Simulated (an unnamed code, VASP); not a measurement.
**Two plane-wave programs on B2Se**

```
B Se
1.0
     3.98335    0.00000    0.00000
     0.00000    5.65400    0.00000
     0.00000    0.00000    4.27325
B Se
4 2
Direct
  0.50000 0.25000 0.16667
  0.00000 0.25000 0.33333
  0.00000 0.75000 0.66667
  0.50000 0.75000 0.83333
  0.00000 0.50000 0.00000
  0.50000 0.50000 0.50000
```

Alike in both runs: task relaxation of cell and atoms; functional PBE; k mesh 4 × 4 × 4; occupations gaussian, width 0.1 eV; no spin polarisation.

|  | VASP | unnamed code |
| --- | --- | --- |
| version | VASP 6.6.1 | unnamed code |
| potentials or method | VASP PAW PBE potentials, release 64 (B, Se), cutoff 600 eV | scalar-relativistic, plane waves, PAW |
| valence electrons in the cell | 24 | 44 |

The unnamed code gave:

```
gap on the k mesh at the Fermi level, each at its own relaxed structure (eV)  : none
relaxed volume (Å³/atom)                                                      : 11.87
relaxed length of the cell vector where the two differ most in proportion (Å) : 4.523
```

**Question.** Estimate VASP's values.

**Answer.** gap on the k mesh at the Fermi level, each at its own relaxed structure (eV): none; relaxed volume (Å³/atom): 12.83; relaxed length of the cell vector where the two differ most in proportion (Å): 3.564.

A gap of «none» marks a metal or a gap that the smearing closes. One of these differences is far larger than is usual between the two programs; its cause wasn't traced. VASP's potentials hold 24 valence electrons a cell and the unnamed code's 44, so a difference there can come from the potentials and not from the codes.

The k mesh is coarse, so the values compare programs but aren't converged. Noted on VASP's run: the volume moved by over 15 %.

Run times:

- unnamed code: 173 s of wall time on 1 thread of an Arm Neoverse V2, started by `dft run input.yaml --threads 1 --pin off --max-ram 2560MiB --backend cpu --events-out ev --progress --plain --runs-dir out`.

Each run was timed once on a host shared with other jobs, which can slow it. The unnamed code's time covers its whole relaxation, of 41 steps. The unnamed code was a development build.
